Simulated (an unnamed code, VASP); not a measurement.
**Pt: VASP beside the unnamed code**

INCAR

```
PREC = Accurate
ENCUT = 520
EDIFF = 1E-7
ISMEAR = 0
SIGMA = 0.15
LREAL = F
LASPH = T
NELM = 80
ALGO = Fast
ISIF = 2
LWAVE = F
LCHARG = F
GGA = PS
NBANDS = 11
```

Contents of KPOINTS:

```
regular mesh
0
Gamma
  26 26 26
```

File POSCAR:

```
Pt
1.0
    0.0000000000      1.9590303455      1.9590303455
    1.9394400420      0.0000000000      1.9590303455
    1.9394400420      1.9590303455      0.0000000000
Pt
1
Direct
    0.0000000000      0.0000000000      0.0000000000
```

Input for the unnamed code:

```yaml
crystal:
  lattice:
    - [0.0, 1.9590303455, 1.9590303455]
    - [1.939440042, 0.0, 1.9590303455]
    - [1.939440042, 1.9590303455, 0.0]
  atoms:
    - { symbol: Pt, position: [0.0, 0.0, 0.0] }
basis:
  ecutwfc: 420
kpoints:
  mp_grid: { grid: [26, 26, 26] }
hamiltonian:
  xc: pbesol
scf:
  occupations: { method: gaussian, width: 0.15 }
output:
  forces: true
  stress: true
  eigenvalues: true
```

Change from the starting cell: strain -0.0100 x Voigt [1, 0, 0, 0, 0, 0], atoms carried along.

Alike in both runs: task single point; functional PBEsol; k mesh 26 × 26 × 26; occupations gaussian, width 0.15 eV; no spin polarisation.

|  | VASP | unnamed code |
| --- | --- | --- |
| version | VASP 6.6.1 | unnamed code |
| potentials or method | VASP PAW PBE potentials, release 64 (Pt) | scalar-relativistic, plane waves, PAW |
| plane-wave cutoff (eV) | 520 | 420 |
| valence electrons in the cell | 10 | 18 |

The unnamed code gave:

```
gap on the k mesh at the Fermi level (eV)                     : none
pressure (GPa)                                                : 3.1
traceless stress, the component that is largest in VASP (GPa) : 0.72
```

Q: Which values does VASP return?

A: gap on the k mesh at the Fermi level (eV): none; pressure (GPa): 2.7; traceless stress, the component that is largest in VASP (GPa): 0.72.

VASP's potentials were made for PBE, not for PBEsol. A gap of «none» marks a metal or a gap that the smearing closes. VASP's potentials hold 10 valence electrons a cell and the unnamed code's 18, so a difference there can come from the potentials and not from the codes.

Spin-orbit coupling is off throughout.

How long it took:

- unnamed code: 25 s of wall time on 1 thread of an Intel Xeon at 2.5 GHz (Skylake/Cascade Lake), started by `dft run input.yaml --threads 1 --pin off --max-ram 2560MiB --backend cpu --events-out ev --progress --plain --runs-dir out`.

Each run was timed once on a host shared with other jobs, which can slow it. A run may also have computed things that aren't shown. The unnamed code was a development build.
